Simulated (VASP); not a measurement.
Runs of VASP 6.6.1 on Co. The structure is that of space group P6/mmm (No. 191), or close to it. The cells are those of the table. This isn't the form of Co at room conditions, which is hcp.

| task | spin | cell | k mesh | cutoff (eV) | smearing | gap on the mesh (eV) | pressure (GPa) | moment (μB) |
| --- | --- | --- | --- | --- | --- | --- | --- | --- |
| single point | off | a = 3.912, b = 3.912, c = 2.404 Å, angles 90.0, 90.0, 120.0°, 3 atoms | 10 × 10 × 14 | 520 | fermi-dirac 0.1 eV | none | 9.0 | - |
| single point | off | a = 3.800, b = 3.800, c = 2.335 Å, angles 90.0, 90.0, 120.0°, 3 atoms | 10 × 10 × 14 | 520 | fermi-dirac 0.1 eV | none | 35.3 | - |
| single point | off | a = 3.857, b = 3.857, c = 2.370 Å, angles 90.0, 90.0, 120.0°, 3 atoms | 10 × 10 × 14 | 520 | fermi-dirac 0.1 eV | none | 20.6 | - |
| single point | collinear, ferromagnetic start | a = 4.019, b = 4.019, c = 2.480 Å, angles 90.0, 90.0, 120.0°, 3 atoms | 12 × 12 × 17 | 520 | fermi-dirac 0.05 eV | none | -0.2 | 4.95 |
| single point | collinear, ferromagnetic start | a = 4.072, b = 4.072, c = 2.512 Å, angles 90.0, 90.0, 120.0°, 3 atoms | 12 × 12 × 17 | 520 | fermi-dirac 0.05 eV | none | (a) | 5.01 |
| single point | off | a = 3.965, b = 3.965, c = 2.436 Å, angles 90.0, 90.0, 120.0°, 3 atoms | 9 × 9 × 13 | 520 | fermi-dirac 0.1 eV | none | -0.2 | - |
| single point | collinear, ferromagnetic start | a = 3.964, b = 3.964, c = 2.446 Å, angles 90.0, 90.0, 120.0°, 3 atoms | 12 × 12 × 17 | 520 | fermi-dirac 0.05 eV | none | (b) | 4.88 |
| single point | off | a = 3.965, b = 3.965, c = 2.436 Å, angles 90.0, 90.0, 120.0°, 3 atoms | 12 × 12 × 17 | 520 | fermi-dirac 0.1 eV | none | -0.2 | - |
| relaxation of cell and atoms | off | relaxed from a = 3.970, b = 3.970, c = 2.434 Å, angles 90.0, 90.0, 120.0°, 3 atoms | 9 × 9 × 13 | 600 | fermi-dirac 0.1 eV | none | 0.1 | - |
| single point | collinear, ferromagnetic start | a = 3.909, b = 3.909, c = 2.412 Å, angles 90.0, 90.0, 120.0°, 3 atoms | 12 × 12 × 17 | 520 | fermi-dirac 0.05 eV | none | 17.9 | 4.80 |
| single point | collinear, ferromagnetic start | a = 4.019, b = 4.019, c = 2.480 Å, angles 90.0, 90.0, 120.0°, 3 atoms | 9 × 9 × 13 | 520 | fermi-dirac 0.05 eV | none | -0.2 | 4.97 |

Alike in all rows: level BLYP; potentials or basis VASP PAW PBE potentials, release 64 (Co).

Question: Fill in the values left out.

Answer: (a) -6.7; (b) 7.8.

Caveats: the PAW data sets were made with another functional, which shifts forces and pressure a little; the cell stands under pressure (at least some runs); the cell stands under tension (at least some runs); the highest band is partly filled, so the run has too few bands (at least some runs).

A gap of «none» marks levels without a gap at the run's occupations.

Wall-clock times with 3 atoms in the input: BLYP single point (10 runs), 56 s to 3.3 min each; BLYP cell relaxation, 4.4 min. They ran on one MPI rank of various AMD EPYC and Intel Xeon processors. Launch command: `mpirun -np 1 vasp_std > vasp.out`. This isn't a like-for-like benchmark. The hosts were shared with other jobs.
